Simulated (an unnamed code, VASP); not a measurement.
# Si: VASP beside the unnamed code

```
CELL_PARAMETERS angstrom
-3.80169 0.00000 0.00000
-1.90084 -3.29236 0.00000
-1.26723 -1.09745 12.57739
ATOMIC_POSITIONS crystal
Si 0.18225 0.03116 0.90652
Si 0.26558 0.19783 0.40652
Si 0.64058 0.61449 0.15652
Si 0.55725 0.44783 0.65652
Si 0.31775 0.30217 0.09348
Si 0.23442 0.13551 0.59348
Si 0.60942 0.55217 0.34348
Si 0.52609 0.38551 0.84348
```

Alike in both runs: task single point; functional LDA; k mesh 10 × 10 × 3; occupations gaussian, width 0.03 eV; no spin polarisation.

```csv
,VASP,unnamed code
version,VASP 6.6.1,unnamed code
potentials or method,"VASP PAW LDA potentials, release 64 (Si)","scalar-relativistic, plane waves, PAW"
plane-wave cutoff (eV),520,420
valence electrons in the cell,32,32
```

The unnamed code gave:

* gap on the k mesh at the Fermi level (eV): none
* pressure (GPa): -0.9
* traceless stress, the component that is largest in VASP (GPa): 2.36
* rms of the force components (eV/Å): 0.316

Problem. Estimate VASP's values.

Solution. gap on the k mesh at the Fermi level (eV): none; pressure (GPa): -0.9; traceless stress, the component that is largest in VASP (GPa): 2.37; rms of the force components (eV/Å): 0.316.

The unnamed code warns that its potentials were made for another functional, while VASP's fit it. LDA's correlation is that of Perdew and Zunger in VASP and of Perdew and Wang (1992) in the unnamed code. Atom by atom the forces differ by 0.001 eV/Å (rms over components). A gap of «none» marks a metal or a gap that the smearing closes.

Time and hardware:

|  | VASP | unnamed code |
| --- | --- | --- |
| wall time | not given | 50 s |
| run on | 1 core | 2 threads |
| processor | Intel Xeon 6975P-C (Granite Rapids) | Arm Neoverse N1 |
| launch command | `mpirun -np 1 vasp_std > vasp.out` | `dft run input.yaml --threads 2 --pin off --max-ram 4096MiB --backend cpu --events-out ev --progress --plain --runs-dir out` |

Each time is that of a single run on a host shared with other jobs, which can slow it. A run may also have computed things that aren't shown. The unnamed code was a development build. These times show the scale of the cost.
